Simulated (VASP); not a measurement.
# TbGa2O3 (C2/m) in VASP: single point with PBE

Aim: the single point of TbGa2O3 with PBE.

Everything below comes from runs of VASP 6.6.1. Logs are shortened: lines on timing, memory, paths and dates and some standing lists are left out, and cuts for length are marked.

## Step 1: The cell of the first run

It takes space group C2/m (No. 12, monoclinic). The conventional cell has a = 5.589 Å, b = 9.635 Å, c = 2.954 Å, α = 90.00°, β = 90.90°, γ = 90.00°. Tb (site symmetry 2/m) has 2 Tb at 2.95 Å and 12 O at 3.14 to 3.18 Å and 6 Ga at 3.21 to 3.22 Å within 3.9 Å. Within 3.0 Å of Ga (site symmetry 2) lie 6 O at 2.17 to 2.20 Å and 2 Ga at 2.95 Å. Within 3.0 Å of O (site symmetry 2/m) lie 4 Ga at 2.18 Å and 6 O at 2.78 to 2.95 Å. Within 3.0 Å of O (site symmetry -1) lie 4 Ga at 2.17 to 2.20 Å and 6 O at 2.78 to 2.95 Å.

The cell was built from a structure type or drawn by symmetry, and may not be a known phase.

## Step 2: Single point, PBE

INCAR

```
ALGO = Normal ; EDIFF = 1E-6
ENCUT = 600 ; GGA = PE
GGA_COMPAT = False ; ISIF = 2
ISMEAR = 0 ; LASPH = True
LCHARG = False ; LMAXMIX = 6
LREAL = False ; LWAVE = False
NBANDS = 36 ; NELM = 200
PREC = Accurate ; SIGMA = 0.2
```

KPOINTS

```
k-points
0
Gamma
  4 4 5
```

POSCAR

```
TbGa2O3
1.0
    2.7943217627     -4.8173238401     -0.0119883021
    2.7943217627      4.8173238401     -0.0119883021
   -0.0335913120      0.0000000000      2.9538548987
Tb Ga O
1 2 3
Direct
    0.0000000000      0.0000000000      0.0000000000
    0.6668190509      0.3331809491      0.0000000000
    0.3331809491      0.6668190509      0.0000000000
    0.5000000000      0.5000000000      0.5000000000
    0.0000000000      0.5000000000      0.5000000000
    0.5000000000      0.0000000000      0.5000000000
```

Potentials or basis: VASP PAW PBE potentials, release 64 (Tb_3, Ga_d, O), 4f in core.

Started as:

```console
> cat potpaw_PBE.64/Tb_3/POTCAR potpaw_PBE.64/Ga_d/POTCAR potpaw_PBE.64/O/POTCAR > POTCAR
> mpirun -np 1 vasp_std > vasp.out
```

OUTCAR:

```text
EDIFF = 1E-6
   ENCUT = 600
   GGA = PE
   ISIF = 2
   ISMEAR = 0
   LASPH = True
   LREAL = False
   NELM = 200
   PREC = Accurate

 ion  position               nearest neighbor table
   1  0.000  0.000  0.000-   2 3.21   3 3.21   2 3.22   3 3.22   2 3.22   3 3.22
   2  0.667  0.333  0.000-   5 2.17   6 2.17   4 2.18   4 2.18   5 2.20   6 2.20   1 3.21   1 3.22
                             1 3.22
   3  0.333  0.667  0.000-   6 2.17   5 2.17   4 2.18   4 2.18   5 2.20   6 2.20   1 3.21   1 3.22
                             1 3.22
   4  0.500  0.500  0.500-   2 2.18   3 2.18   2 2.18   3 2.18
   5  0.000  0.500  0.500-   3 2.17   2 2.17   2 2.20   3 2.20
   6  0.500  0.000  0.500-   2 2.17   3 2.17   2 2.20   3 2.20

  LATTYP: Found a base centered monoclinic cell.
 ALAT       =     5.5886949578
 B/A-ratio  =     1.7239530432
 C/A-ratio  =     0.5285752605
 COS(beta)  =    -0.0156611051

  Lattice vectors:

 A1 = (   2.7943217627,  -4.8173238401,  -0.0119883021)
 A2 = (   2.7943217627,   4.8173238401,  -0.0119883021)
 A3 = (  -0.0335913120,   0.0000000000,   2.9538548987)

Analysis of symmetry for initial positions (statically):
=====================================================================
 Subroutine PRICEL returns:
 Original cell was already a primitive cell.

 Routine SETGRP: Setting up the symmetry group for a
 base centered monoclinic supercell.

 Subroutine GETGRP returns: Found  4 space group operations
 (whereof  4 operations were pure point group operations)
 out of a pool of  4 trial point group operations.

The static configuration has the point symmetry C_2h.

Analysis of symmetry for dynamics (positions and initial velocities):
=====================================================================
 Subroutine PRICEL returns:
 Original cell was already a primitive cell.

 Routine SETGRP: Setting up the symmetry group for a
 base centered monoclinic supercell.

 Subroutine GETGRP returns: Found  4 space group operations
 (whereof  4 operations were pure point group operations)
 out of a pool of  4 trial point group operations.

The dynamic configuration has the point symmetry C_2h.

 Subroutine INISYM returns: Found  4 space group operations
 (whereof  4 operations are pure point group operations),
 and found     1 'primitive' translations

----------------------------------------------------------------------------------------
[... 103 lines left out ...]
   EDIFFG = 0.1E-04   stopping-criterion for IOM
   NSW    =      0    number of steps for IOM
   IBRION =     -1    ionic relax: 0-MD 1-quasi-New 2-CG
   NFREE  =      0    steps in history (QN), initial steepest desc. (CG)
   ISIF   =      2    stress and relaxation
   ISYM   =      2    0-nonsym 1-usesym 2-fastsym
   POTIM  = 0.5000    time-step for ionic-motion
   TEBEG  =    0.0;   TEEND  =   0.0 temperature during run
   PSTRESS=    0.0 pullay stress
   NELECT =      53.0000    total number of electrons
   NUPDOWN=      -1.0000    fix difference up-down
   EMIN   =  10.00;   EMAX   =-10.00  energy-range for DOS
   EFERMI =   0.00;   METHOD = LEGACY
   ISMEAR =     0;   SIGMA  =   0.20  broadening in eV -4-tet -1-fermi 0-gaus
   EFERMI_NEDOS =   21; number of points for ismear=-14 and -15
   IALGO  =     38    algorithm
   IMIX   =      4    mixing-type and parameters
     AMIX     =   0.40;   BMIX     =  1.00
     AMIX_MAG =   1.60;   BMIX_MAG =  1.00
  volume/ion in A,a.u.               =      13.25        89.44
  Fermi-wavevector in a.u.,A,eV,Ry     =   1.430013  2.702333 27.823067  2.044938
  Thomas-Fermi vector in A             =   2.549905
   LORBIT       =      0    0 simple, 1 ext, 2 COOP (PROOUT), +10 PAW based schemes
   GGA     = PE    functional components
   LHFCALC =     F    Hartree Fock is set to
   AEXX    =    0.0000 exact exchange contribution
   IVDW    =     0    specifies the selected vdW correction
   LEPSILON=     F    determine dielectric tensor
   LRPA    =     F    only Hartree local field effects (RPA)
 non-spin polarized calculation
 Gauss-broadening in eV      SIGMA  =   0.20
  energy-cutoff  :      600.00
  volume of cell :       79.52
 maximum number of plane-waves:      2674
 NGX is ok and might be reduce to    48
   NGX = 23   NGY = 23   NGZ = 11

 number of electron      52.9999992 magnetization

 Free energy of the ion-electron system (eV)
  ---------------------------------------------------
  ext. energy  EPLUGINS =         0.00000000
  ---------------------------------------------------
  free energy    TOTEN  =       -30.55321989 eV

  energy without entropy =      -30.48246192  energy(sigma->0) =      -30.51784091

 E-fermi :   6.5568     XC(G=0): -11.4440

 val. band max:        6.4824369790   @ k =   0.0000   0.0000   0.2000
 cond. band min:       6.6257951109   @ k =  -0.2500   0.0000   0.2000
 fundamental gap:      0.1433581318
 Fermi energy:         6.5567568654

 k-point     1 :       0.0000    0.0000    0.0000
  band No.  band energies     occupation
      1     -17.6280      2.00000
      2     -17.6267      2.00000
      3     -16.5477      2.00000
      4     -14.1181      2.00000
      5     -12.9071      2.00000
      6     -12.9017      2.00000
[... 925 lines left out ...]
     35      12.1688      0.00000
     36      13.4976      0.00000

 [... further k-points ...]

------------------------ aborting loop because EDIFF is reached ----------------------------------------

  FORCE on cell =-STRESS in cart. coord.  units (eV):
  Direction    XX          YY          ZZ          XY          YZ          ZX
  --------------------------------------------------------------------------------------
  -------------------------------------------------------------------------------------
  Total        0.2232842      0.2523489      0.1185802      0.0000000      0.0000000     -0.3194314
  in kB        4.4987131      5.0843067      2.3891452      0.0000000      0.0000000     -6.4358799
  external PRESSURE =       3.9907217 kB  Pullay stress =       0.0000000 kB

 VOLUME and BASIS-vectors are now :
 -----------------------------------------------------------------------------
  energy-cutoff  :      600.00
  volume of cell :       79.52
      direct lattice vectors                 reciprocal lattice vectors
     2.794321763 -4.817323840 -0.011988302     0.178943027 -0.103792067  0.002034945
     2.794321763  4.817323840 -0.011988302     0.178943027  0.103792067  0.002034945
    -0.033591312  0.000000000  2.953854899     0.001452490  0.000000000  0.338557182

 POSITION                                       TOTAL-FORCE (eV/Angst)
 -----------------------------------------------------------------------------------
      0.00000      0.00000      0.00000        -0.000000      0.000000     -0.000000
      2.79432     -1.60724     -0.01199         0.000000      0.014211     -0.000000
      2.79432      1.60724     -0.01199         0.000000     -0.014211      0.000000
      2.77753      0.00000      1.46494        -0.000000     -0.000000     -0.000000
      1.38037      2.40866      1.47093        -0.000000      0.000000     -0.000000
      1.38037     -2.40866      1.47093        -0.000000      0.000000     -0.000000
 -----------------------------------------------------------------------------------
    total drift:                               -0.000000     -0.000000     -0.000000

  FREE ENERGIE OF THE ION-ELECTRON SYSTEM (eV)
  ---------------------------------------------------
  free  energy   TOTEN  =       -30.5532198873 eV

  energy  without entropy=      -30.4824619242  energy(sigma->0) =      -30.51784091
```

stdout:

```text
POSCAR found type information on POSCAR TbGaO
 POSCAR found :  3 types and       6 ions
 scaLAPACK will be used
 LDA part: xc-table for (Slater+PW92), standard interpolation
 POSCAR, INCAR and KPOINTS ok, starting setup
 FFT: planning ... GRIDC
 FFT: planning ... GRID_SOFT
 FFT: planning ... GRID
 WAVECAR not read
 entering main loop
```

It took 39 s on 1 thread of Intel Xeon 6975P-C (Granite Rapids), shared host; peak memory 0.27 GiB.

Results:

```yaml
Free_energy: -30.5532 eV
Pressure: 0.4 GPa
Largest_force: 0.014 eV/Å
Band_gap_on_the_k_mesh: zero (an odd number of electrons rules out a gap without spin polarisation)
```

Forces on the atoms (eV/Å):
```
Tb   0.000  0.000  0.000
Ga   0.000  0.014  0.000
Ga   0.000 -0.014  0.000
O    0.000  0.000  0.000
O    0.000  0.000  0.000
O    0.000  0.000  0.000
```

Stress tensor (GPa, compression positive):
```
 0.45  0.00 -0.64
 0.00  0.51  0.00
-0.64  0.00  0.24
```

Caveat: the k points lie up to 0.43 Å⁻¹ apart, too coarse for converged energies and pressures of a metal; spin-orbit coupling is left out, which moves the levels of the heavy elements; the 4f electrons are frozen in the core, so they carry no moment and show no levels; an odd number of electrons without spin polarisation forces a metal; a magnetic or distorted state may lie lower; the run has no spin polarisation. With open d or f shells a metallic result of PBE can be an artefact of self-interaction; +U or a hybrid may open a gap.
